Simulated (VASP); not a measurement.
A run of VASP 6.6.1 is set up as follows.

POSCAR

```
InGaN2
1.0
    3.3992882100      0.0000000000      0.0000000000
   -1.6996441000      2.9438699400      0.0000000000
    0.0000000000      0.0000000000      5.5516130000
In Ga N
1 1 2
Direct
    0.0000000000      0.0000000000      0.9984020000
    0.6666666667      0.3333333333      0.4953560000
    0.6666666667      0.3333333333      0.1456170000
    0.0000000000      0.0000000000      0.6022240000
```

File INCAR.step1:

```
SYSTEM = InGaN2
  PREC = Accurate
  ENCUT = 660
  ISMEAR = 1
  SIGMA = 0.077
  LREAL = .FALSE.
  LASPH = .TRUE.
  NELM = 120
  NBANDS = 26
  GGA = PE
  ALGO = Normal
  EDIFF = 1E-5
  LWAVE = .TRUE.
  LCHARG = .FALSE.
  GGA_COMPAT = .FALSE.
```

Contents of INCAR.step2:

```
SYSTEM = InGaN2
  PREC = Accurate
  ENCUT = 660
  EDIFF = 1E-6
  ISMEAR = 1
  SIGMA = 0.077
  LREAL = .FALSE.
  LASPH = .TRUE.
  NELM = 120
  ALGO = Normal
  ISIF = 2
  LWAVE = .FALSE.
  LCHARG = .FALSE.
  METAGGA = R2SCAN
  LMIXTAU = .TRUE.
  NBANDS = 26
  ISTART = 1
  GGA_COMPAT = .FALSE.
```

The input KPOINTS:

```
regular mesh
0
G
  6 6 3
  0 0 0
```

Potentials or basis: VASP PAW PBE potentials, release 64 (In_d, Ga_d, N).

The run is started by

```sh
$ cat potpaw_PBE.64/In_d/POTCAR potpaw_PBE.64/Ga_d/POTCAR potpaw_PBE.64/N/POTCAR > POTCAR
$ cp INCAR.step1 INCAR
$ mpirun -np 1 vasp_std > vasp.out
$ cp INCAR.step2 INCAR
$ mpirun -np 1 vasp_std > vasp.out
```

Problem. Predict the pressure.

Solution. -4.3 GPa.

Problem. Predict the largest force.

Solution. 0.054 eV/Å.

Problem. Predict the band gap on the k mesh.

Solution. 0.54 eV.

Forces in eV/Å, atoms in the order of the input:
```
In   0.000  0.000  0.054
Ga   0.000  0.000 -0.046
N    0.000  0.000 -0.051
N    0.000  0.000  0.043
```

Caveat: the cell stands under tension; semilocal functionals underestimate gaps, and a narrow one can read as zero; the PAW data sets were made with another functional, which shifts forces and pressure a little; spin-orbit coupling is left out, which moves the levels of the heavy elements.

Run time: the r2SCAN single point behind this (4 atoms in its input) took 2.9 min (wall time) on one MPI rank of Intel Xeon 8259CL. The host was shared with other jobs, which can slow a run.
